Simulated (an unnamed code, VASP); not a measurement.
**TiAl3: VASP beside the unnamed code**

The input INCAR:

```
SYSTEM = TiAl3
ALGO     = Normal         ! electronic algorithm
EDIFF    = 1E-6           ! SCF threshold, eV
EDIFFG   = -0.08          ! ionic threshold
ENCUT    = 600            ! plane-wave cutoff, eV
GGA      = PE             ! functional
IBRION   = 2              ! ionic algorithm
ISIF     = 3              ! what is computed and relaxed
ISMEAR   = 0              ! smearing method
LASPH    = .True.         ! aspherical terms in the spheres
LCHARG   = .False.        ! write CHGCAR
LREAL    = .False.        ! projectors in reciprocal space
LWAVE    = .False.        ! write WAVECAR
NELM     = 60             ! most SCF steps
NSW      = 36             ! ionic steps
PREC     = Accurate       ! precision mode
SIGMA    = 0.2            ! smearing width, eV
```

KPOINTS

```
k-points
0
Gamma
  4 4 4
  0 0 0
```

File POSCAR:

```
TiAl3
1.0
    0.0000000000      3.9766279400      3.9766279400
    3.9766279400      0.0000000000      3.9766279400
    3.9766279400      3.9766279400      0.0000000000
Ti Al
2 6
Direct
    0.7500000000      0.7500000000      0.7500000000
    0.0000000000      0.0000000000      0.0000000000
    0.6982807300      0.3017192700      0.3017192700
    0.3017192700      0.6982807300      0.6982807300
    0.3017192700      0.6982807300      0.3017192700
    0.6982807300      0.3017192700      0.6982807300
    0.3017192700      0.3017192700      0.6982807300
    0.6982807300      0.6982807300      0.3017192700
```

Input for the unnamed code:

```yaml
crystal:
  lattice:
    - [0.0, 3.97662794, 3.97662794]
    - [3.97662794, 0.0, 3.97662794]
    - [3.97662794, 3.97662794, 0.0]
  atoms:
    - { symbol: Ti, position: [0.75, 0.75, 0.75] }
    - { symbol: Ti, position: [0.0, 0.0, 0.0] }
    - { symbol: Al, position: [0.69828073, 0.30171927, 0.30171927] }
    - { symbol: Al, position: [0.30171927, 0.69828073, 0.69828073] }
    - { symbol: Al, position: [0.30171927, 0.69828073, 0.30171927] }
    - { symbol: Al, position: [0.69828073, 0.30171927, 0.69828073] }
    - { symbol: Al, position: [0.30171927, 0.30171927, 0.69828073] }
    - { symbol: Al, position: [0.69828073, 0.69828073, 0.30171927] }
basis:
  ecutwfc: 420
kpoints:
  mp_grid: { grid: [4, 4, 4] }
hamiltonian:
  xc: pbe
scf:
  occupations: { method: gaussian, width: 0.2 }
  lower_state_search: "off"
output:
  forces: true
  stress: true
  eigenvalues: true
relax:
  adjacent_minimum: "off"
  f_tol: 0.08
  max_steps: 16
  cell: { stress_tol: 0.8 }
```

Alike in both runs: task relaxation of cell and atoms; functional PBE; k mesh 4 × 4 × 4; occupations gaussian, width 0.2 eV; no spin polarisation.

|  | VASP | unnamed code |
| --- | --- | --- |
| version | VASP 6.6.1 | unnamed code |
| potentials or method | VASP PAW PBE potentials, release 64 (Ti_sv, Al), cutoff 600 eV | scalar-relativistic, plane waves, PAW |
| valence electrons in the cell | 42 | 42 |

VASP gave:

| Property | Result |
| --- | --- |
| gap on the k mesh at the Fermi level, each at its own relaxed structure (eV) | none |
| relaxed volume (Å³/atom) | 21.34 |
| relaxed cell length with the largest relative difference (Å) | 6.227 |

Problem. What did the unnamed code give for the same quantities?

Solution. gap on the k mesh at the Fermi level, each at its own relaxed structure (eV): none; relaxed volume (Å³/atom): 21.18; relaxed cell length with the largest relative difference (Å): 6.211.

A gap of «none» marks a metal or a gap that the smearing closes.

Noted on VASP's run: the volume moved by over 15 %.

Run times:

|  | VASP | unnamed code |
| --- | --- | --- |
| wall time | not given | 21 s |
| run on | 1 core | 1 thread |
| processor | Intel Xeon Platinum 8375C (Ice Lake) | Arm Neoverse V2 |
| launch command | `mpirun -np 1 vasp_std > vasp.out` | `dft run input.yaml --threads 1 --pin off --max-ram 2560MiB --backend cpu --events-out ev --progress --plain --runs-dir out` |

Each run was timed once on a shared host, so it is rough. The unnamed code's time covers its whole relaxation, of 6 steps. The unnamed code was a development build.
